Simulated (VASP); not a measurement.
Write the native input for VASP 6.6.1 that does the following.

| Quantity | Value |
| --- | --- |
| Task | single point |
| Functional | r2SCAN |
| Potentials or basis | VASP PAW PBE potentials, release 64 (Ra_sv, Se) |
| Cutoff | 520 eV |
| k mesh | 6 × 6 × 6 |
| Occupations | gaussian, width 0.05 eV |
| Spin | no spin polarisation |
| Dipole correction | no |
| Further INCAR settings | ALGO = Normal; EDIFF = 1e-06; NBANDS = 15 |

RaSe:

```
Ra Se
1.0
     4.60856    0.00000    0.00000
    -2.30428    3.99113    0.00000
     0.00000    0.00000    4.22511
Ra Se
1 1
Cartesian
  0.0000 0.0000 0.0000
  2.3043 1.3304 2.1126
```

One way to write it, as run:

POSCAR

```
RaSe
1.0
    4.6085634232      0.0000000000      0.0000000000
   -2.3042817116      3.9911329994      0.0000000000
    0.0000000000      0.0000000000      4.2251097191
Ra Se
1 1
Direct
    0.0000000000      0.0000000000      0.0000000000
    0.6666666667      0.3333333333      0.5000000000
```

INCAR.step1

```
PREC = Accurate ; ENCUT = 520
ISMEAR = 0 ; SIGMA = 0.05
LREAL = F ; LASPH = T
NELM = 100 ; NBANDS = 15
GGA = PE ; ALGO = Normal
EDIFF = 1E-4 ; LWAVE = T
LCHARG = F
```

INCAR.step2

```
PREC = Accurate ; ENCUT = 520
EDIFF = 1E-6 ; ISMEAR = 0
SIGMA = 0.05 ; LREAL = F
LASPH = T ; NELM = 100
ALGO = Normal ; ISIF = 2
LWAVE = F ; LCHARG = T
METAGGA = R2SCAN ; LMIXTAU = T
LELF = T ; LVHAR = T
NBANDS = 15 ; ISTART = 1
```

KPOINTS

```
Automatic mesh
0
Gamma
  6 6 6
```

Potentials or basis: VASP PAW PBE potentials, release 64 (Ra_sv, Se).

Command:

```sh
$ cat potpaw_PBE.64/Ra_sv/POTCAR potpaw_PBE.64/Se/POTCAR > POTCAR
$ cp INCAR.step1 INCAR
$ mpirun -np 1 vasp_std > vasp.out
$ cp INCAR.step2 INCAR
$ mpirun -np 1 vasp_std > vasp.out
```

Results of the run:

| Property | Result |
| --- | --- |
| Pressure | 0.7 GPa |
| Band gap on the k mesh | 2.16 eV |

Caveat: the PAW data sets were made with another functional, which shifts forces and pressure a little; spin-orbit coupling is left out, which moves the levels of the heavy elements.

Wall time 55 s on 1 thread of Intel(R) Xeon(R) 6975P-C (Granite Rapids), with other jobs on the host, peak memory 0.23 GiB.
